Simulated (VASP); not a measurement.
A run of VASP 6.6.1 is set up as follows.

INCAR

```
SYSTEM = B
PREC = Accurate
ENCUT = 520
EDIFF = 1E-6
ISMEAR = 0
SIGMA = 0.1
LREAL = .False.
LASPH = .True.
NELM = 100
ALGO = Normal
ISIF = 2
LWAVE = .False.
LCHARG = .True.
GGA = PE
LELF = .True.
LVHAR = .True.
NBANDS = 10
```

Contents of KPOINTS:

```
regular mesh
0
Gamma
  18 18 10
  0 0 0
```

Contents of POSCAR:

```
B
1.0
    2.5665286974      0.0000000000      0.0000000000
   -1.2832643487      2.2226790515      0.0000000000
    0.0000000000      0.0000000000      4.2390759743
B
2
Direct
    0.3333333300      0.6666666700      0.2500000000
    0.6666666700      0.3333333300      0.7500000000
```

Potentials or basis: VASP PAW PBE potentials, release 64 (B).

The run is started by

```sh
$ cat potpaw_PBE.64/B/POTCAR > POTCAR
$ mpirun -np 1 vasp_std > vasp.out
```

Task: What does it give for the band gap on the k mesh?

Result: Zero (bands 3 and 4 overlap by 6.92 eV).

Task: What does it give for the pressure?

Result: -35.4 GPa.

Stress tensor (GPa, compression positive):
```
-35.97   0.00   0.00
  0.00 -35.97   0.00
  0.00   0.00 -34.14
```

Caveat: the cell differs from its parent crystal (In replaced by B, lengths x 0.755, strained); the cell stands under tension.

Timing: the PBE single point behind this (2 atoms in its input) took 12 s of wall time on one MPI rank of Intel Xeon 6975P-C (Granite Rapids). The host was shared with other jobs.
